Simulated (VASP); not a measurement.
# Zn (P6_3/mmc) in VASP: notebook

Runs on Zn. Level: PBEsol. Tasks: single point.

All numbers are computed with VASP 6.6.1; they aren't measurements. Logs are shortened: lines on timing, memory, paths and dates and some standing lists are left out, and cuts for length are marked.

### 1 The cell of the first run

The structure is hexagonal, space group P6_3/mmc (No. 194). The conventional cell has a = 2.609 Å, b = 2.609 Å, c = 4.800 Å, α = 90.00°, β = 90.00°, γ = 120.00°. Zn (site symmetry -6m2) has 12 Zn at 2.61 to 2.83 Å within 3.4 Å.

### 2 Single point, PBEsol

Contents of INCAR:

```
SYSTEM = Zn
ALGO = Normal
EDIFF = 1E-6
ENCUT = 500
GGA = PS
GGA_COMPAT = .FALSE.
ISIF = 2
ISMEAR = -1
LASPH = .TRUE.
LCHARG = .FALSE.
LREAL = .FALSE.
LWAVE = .FALSE.
NBANDS = 19
NELM = 120
PREC = Accurate
SIGMA = 0.1
```

Contents of KPOINTS:

```
k-points
0
G
  13 13 7
  0 0 0
```

Contents of POSCAR:

```
Zn
1.0
    2.6090949472      0.0000000000      0.0000000000
   -1.3045474736      2.2595425052      0.0000000000
    0.0000000000      0.0000000000      4.7999821304
Zn
2
Direct
    0.3333333333      0.6666666667      0.2500000000
    0.6666666667      0.3333333333      0.7500000000
```

Potentials or basis: VASP PAW PBE potentials, release 64 (Zn).

On the command line:

```console
cat potpaw_PBE.64/Zn/POTCAR > POTCAR
mpirun -np 1 vasp_std > vasp.out
```

OUTCAR:

```text
SYSTEM = Zn
   EDIFF = 1E-6
   ENCUT = 500
   GGA = PS
   ISIF = 2
   ISMEAR = -1
   LASPH = .TRUE.
   LREAL = .FALSE.
   NELM = 120
   PREC = Accurate

 ion  position               nearest neighbor table
   1  0.333  0.667  0.250-   2 2.83   2 2.83   2 2.83   2 2.83   2 2.83   2 2.83
   2  0.667  0.333  0.750-   1 2.83   1 2.83   1 2.83   1 2.83   1 2.83   1 2.83

  LATTYP: Found a hexagonal cell.
 ALAT       =     2.6090949472
 C/A-ratio  =     1.8397115580

  Lattice vectors:

 A1 = (   2.6090949472,   0.0000000000,   0.0000000000)
 A2 = (  -1.3045474736,   2.2595425052,   0.0000000000)
 A3 = (   0.0000000000,   0.0000000000,   4.7999821304)

Analysis of symmetry for initial positions (statically):
=====================================================================
 Subroutine PRICEL returns:
 Original cell was already a primitive cell.

 Routine SETGRP: Setting up the symmetry group for a
 hexagonal supercell.

 Subroutine GETGRP returns: Found 24 space group operations
 (whereof 12 operations were pure point group operations)
 out of a pool of 24 trial point group operations.

The static configuration has the point symmetry D_3d.
 The point group associated with its full space group is D_6h.

Analysis of symmetry for dynamics (positions and initial velocities):
=====================================================================
 Subroutine PRICEL returns:
 Original cell was already a primitive cell.

 Routine SETGRP: Setting up the symmetry group for a
 hexagonal supercell.

 Subroutine GETGRP returns: Found 24 space group operations
 (whereof 12 operations were pure point group operations)
 out of a pool of 24 trial point group operations.

The dynamic configuration has the point symmetry D_3d.
 The point group associated with its full space group is D_6h.

 Subroutine INISYM returns: Found 24 space group operations
 (whereof 12 operations are pure point group operations),
 and found     1 'primitive' translations

----------------------------------------------------------------------------------------

                                     Primitive cell

  volume of cell :      28.2976

  direct lattice vectors                    reciprocal lattice vectors
     2.609094947  0.000000000  0.000000000     0.383274668  0.221283733  0.000000000
    -1.304547474  2.259542505  0.000000000     0.000000000  0.442567466  0.000000000
     0.000000000  0.000000000  4.799982130     0.000000000  0.000000000  0.208334109
[... 76 lines left out ...]
   ISTART =      0    job   : 0-new  1-cont  2-samecut
   ICHARG =      2    charge: 1-file 2-atom 10-const
   ISPIN  =      1    spin polarized calculation?
   LNONCOLLINEAR =      F non collinear calculations
   LSORBIT =      F    spin-orbit coupling
   LASPH  =      T    aspherical Exc in radial PAW
   ENCUT  =  500.0 eV  36.75 Ry    6.06 a.u.   4.76  4.76  8.75*2*pi/ulx,y,z
   NELM   =    120;   NELMIN=  2; NELMDL= -5     # of ELM steps
   EDIFF  = 0.1E-05   stopping-criterion for ELM
   LREAL  =      F    real-space projection
   EDIFFG = 0.1E-04   stopping-criterion for IOM
   NSW    =      0    number of steps for IOM
   IBRION =     -1    ionic relax: 0-MD 1-quasi-New 2-CG
   NFREE  =      0    steps in history (QN), initial steepest desc. (CG)
   ISIF   =      2    stress and relaxation
   ISYM   =      2    0-nonsym 1-usesym 2-fastsym
   POTIM  = 0.5000    time-step for ionic-motion
   TEBEG  =    0.0;   TEEND  =   0.0 temperature during run
   PSTRESS=    0.0 pullay stress
   NELECT =      24.0000    total number of electrons
   NUPDOWN=      -1.0000    fix difference up-down
   EMIN   =  10.00;   EMAX   =-10.00  energy-range for DOS
   EFERMI =   0.00;   METHOD = LEGACY
   ISMEAR =    -1;   SIGMA  =   0.10  broadening in eV -4-tet -1-fermi 0-gaus
   EFERMI_NEDOS =   21; number of points for ismear=-14 and -15
   IALGO  =     38    algorithm
   IMIX   =      4    mixing-type and parameters
     AMIX     =   0.40;   BMIX     =  1.00
     AMIX_MAG =   1.60;   BMIX_MAG =  1.00
  volume/ion in A,a.u.               =      14.15        95.48
  Fermi-wavevector in a.u.,A,eV,Ry     =   1.549632  2.928380 32.672477  2.401359
  Thomas-Fermi vector in A             =   2.654411
   LORBIT       =      0    0 simple, 1 ext, 2 COOP (PROOUT), +10 PAW based schemes
   GGA     = PS    functional components
   LHFCALC =     F    Hartree Fock is set to
   AEXX    =    0.0000 exact exchange contribution
   IVDW    =     0    specifies the selected vdW correction
   LEPSILON=     F    determine dielectric tensor
   LRPA    =     F    only Hartree local field effects (RPA)
 non-spin polarized calculation
  energy-cutoff  :      500.00
  volume of cell :       28.30
 maximum number of plane-waves:       733
 NGX is ok and might be reduce to    20

 number of electron      24.0000030 magnetization

 Free energy of the ion-electron system (eV)
  ---------------------------------------------------
  ext. energy  EPLUGINS =         0.00000000
  ---------------------------------------------------
  free energy    TOTEN  =        -3.19020567 eV

  energy without entropy =       -3.18064277  energy(sigma->0) =       -3.18542422

 E-fermi :   3.3736     XC(G=0): -12.0873

 val. band max:        3.2729725260   @ k =   0.3846   0.0769   0.0000
 cond. band min:       3.3895313067   @ k =   0.1538   0.0769   0.1429
 fundamental gap:      0.1165587807
 Fermi energy:         3.3735539375

 k-point     1 :       0.0000    0.0000    0.0000
  band No.  band energies     occupation
      1      -7.5364      2.00000
      2      -5.4459      2.00000
      3      -4.6253      2.00000
      4      -4.3727      2.00000
      5      -4.3727      2.00000
      6      -4.3119      2.00000
[... 505 lines left out ...]
      6      -4.2034      2.00000
[... 11 lines left out ...]
     18      20.7438      0.00000
     19      23.2609      0.00000

 [... further k-points ...]
[... 5 lines left out ...]
  --------------------------------------------------------------------------------------
  -------------------------------------------------------------------------------------
  Total        0.1011829      0.1011829      0.0575288      0.0000000      0.0000000      0.0000000
  in kB        5.7288534      5.7288534      3.2572129      0.0000000      0.0000000      0.0000000
  external PRESSURE =       4.9049732 kB  Pullay stress =       0.0000000 kB

 VOLUME and BASIS-vectors are now :
 -----------------------------------------------------------------------------
  energy-cutoff  :      500.00
  volume of cell :       28.30
      direct lattice vectors                 reciprocal lattice vectors
     2.609094947  0.000000000  0.000000000     0.383274668  0.221283733  0.000000000
    -1.304547474  2.259542505  0.000000000     0.000000000  0.442567466  0.000000000
     0.000000000  0.000000000  4.799982130     0.000000000  0.000000000  0.208334109

 POSITION                                       TOTAL-FORCE (eV/Angst)
 -----------------------------------------------------------------------------------
     -0.00000      1.50636      1.20000        -0.000000     -0.000000      0.000000
      1.30455      0.75318      3.59999         0.000000      0.000000      0.000000
 -----------------------------------------------------------------------------------
    total drift:                               -0.000000      0.000000      0.000000

  FREE ENERGIE OF THE ION-ELECTRON SYSTEM (eV)
  ---------------------------------------------------
  free  energy   TOTEN  =        -3.1902056677 eV

  energy  without entropy=       -3.1806427695  energy(sigma->0) =       -3.18542422
```

OSZICAR:

```text
N       E                     dE             d eps       ncg     rms          rms(c)
DAV:   1     0.109382707474E+03    0.10938E+03   -0.12017E+04  3360   0.198E+03
DAV:   2     0.136210875666E+01   -0.10802E+03   -0.10395E+03  3231   0.292E+02
DAV:   3    -0.349892751529E+01   -0.48610E+01   -0.48418E+01  3593   0.686E+01
DAV:   4    -0.352598883587E+01   -0.27061E-01   -0.27054E-01  3540   0.526E+00
DAV:   5    -0.352601960000E+01   -0.30764E-04   -0.30764E-04  3525   0.160E-01    0.484E+00
DAV:   6    -0.321371092757E+01    0.31231E+00   -0.11939E+00  3528   0.240E+01    0.341E+00
DAV:   7    -0.319791327787E+01    0.15798E-01   -0.43777E-02  4074   0.365E+00    0.177E+00
DAV:   8    -0.319024361991E+01    0.76697E-02   -0.20317E-03  4425   0.673E-01    0.561E-02
DAV:   9    -0.319020150387E+01    0.42116E-04   -0.24060E-04  4441   0.206E-01    0.335E-02
DAV:  10    -0.319020584332E+01   -0.43394E-05   -0.19856E-05  3408   0.379E-02    0.295E-03
DAV:  11    -0.319020566774E+01    0.17558E-06   -0.58392E-07  2051   0.125E-02
   1 F= -.31902057E+01 E0= -.31854242E+01  d E =-.956290E-02
```

Wall time 43 s (1 thread of Intel Xeon (Emerald Rapids), shared host); peak memory 0.16 GiB.

Results:

| Quantity | Value |
| --- | --- |
| Free energy | -3.1902 eV |
| Pressure | 0.5 GPa |
| Band gap on the k mesh | zero (bands 12 and 13 overlap by 3.90 eV) |

Levels at points of the mesh, in eV from the Fermi level:
```csv
k point,band 10,band 11,band 12,band 13,band 14,band 15
"(0.00, 0.00, 0.00)",-7.08,-7.08,-3.88,-2.77,14.69,18.27
```

Caveat: the PAW data sets were made with another functional, which shifts forces and pressure a little.

### 3 Single point, PBEsol

Contents of INCAR:

```
SYSTEM = Zn
PREC = Accurate
ENCUT = 500
EDIFF = 1E-6
ISMEAR = -1
SIGMA = 0.1
LREAL = .FALSE.
LASPH = .TRUE.
NELM = 120
ALGO = Normal
ISIF = 2
LWAVE = .FALSE.
LCHARG = .FALSE.
GGA = PS
NBANDS = 19
GGA_COMPAT = .FALSE.
```

Contents of KPOINTS:

```
regular mesh
0
G
  23 23 11
  0 0 0
```

POSCAR is that of step 2.

Potentials or basis: VASP PAW PBE potentials, release 64 (Zn).

On the command line:

```console
cat potpaw_PBE.64/Zn/POTCAR > POTCAR
mpirun -np 1 vasp_std > vasp.out
```

Wall time 2.3 min (1 thread of Intel Xeon (Emerald Rapids), shared host); peak memory 0.25 GiB.

The run converged. Its results:

- Free energy: -3.1751 eV
- Pressure: 0.6 GPa
- Band gap on the k mesh: zero (bands 12 and 13 overlap by 4.57 eV)

Stress tensor (GPa, compression positive):
```
0.73 0.00 0.00
0.00 0.73 0.00
0.00 0.00 0.25
```

Levels at points of the mesh, in eV from the Fermi level:
```
           k point  band 9  band 10  band 11  band 12  band 13  band 14  band 15  band 16
(0.00, 0.00, 0.00)   -7.42    -7.17    -7.17    -3.98    -2.87    14.59    18.17    18.17
```

Caveat: the PAW data sets were made with another functional, which shifts forces and pressure a little.

The gap in the log of VASP goes by the Fermi energy; the results here count the filled bands.